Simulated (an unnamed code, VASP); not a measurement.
Hf5TiN6: VASP beside the unnamed code

```
Hf Ti N
1.0
     3.12860    0.00000    0.00000
    -1.56430    2.70945    0.00000
     0.00000    0.00000   16.20560
Hf Ti N
5 1 6
Direct
  0.66667 0.33333 0.16144
  0.66667 0.33333 0.50000
  0.66667 0.33333 0.83856
  0.33333 0.66667 0.33077
  0.33333 0.66667 0.66923
  0.33333 0.66667 0.00000
  0.00000 0.00000 0.92143
  0.00000 0.00000 0.24682
  0.00000 0.00000 0.58438
  0.00000 0.00000 0.07857
  0.00000 0.00000 0.41562
  0.00000 0.00000 0.75318
```

Alike in both runs: functional PBE; k mesh 12 × 12 × 4; occupations gaussian, width 0.1 eV; no spin polarisation.

The unnamed code relaxed the structure, and its values are those at the end. VASP's run is a single point on that final structure, the one shown.

|  | VASP | unnamed code |
| --- | --- | --- |
| version | VASP 6.6.1 | unnamed code |
| potentials or method | VASP PAW PBE potentials, release 64 (Hf_pv, Ti_sv, N), cutoff 520 eV | scalar-relativistic, plane waves, PAW |
| valence electrons in the cell | 92 | 172 |

The unnamed code gave:

| Property | Result |
| --- | --- |
| gap on the k mesh at the Fermi level (eV) | none |
| pressure (GPa) | 0.0 |
| rms of the force components (eV/Å) | 0.000 |

Problem. What did VASP give for the same quantities?

Solution. gap on the k mesh at the Fermi level (eV): none; pressure (GPa): -1.9; rms of the force components (eV/Å): 0.027.

A gap of «none» marks a metal or a gap that the smearing closes. The functional is the same, so the differences come from potentials, cutoffs and numerics. VASP's potentials hold 92 valence electrons a cell and the unnamed code's 172, so a difference there can come from the potentials and not from the codes.

Spin-orbit coupling is off throughout.

Time and hardware:

- unnamed code: 202 s of wall time on 4 threads of an Arm Neoverse V1, started by `dft run input.yaml --threads 4 --pin off --max-ram 8192MiB --backend cpu --events-out ev --progress --plain --runs-dir out`.

Each run was timed once on a shared host, so it is rough. The unnamed code's time covers its whole relaxation, of 6 steps. The unnamed code was a development build.
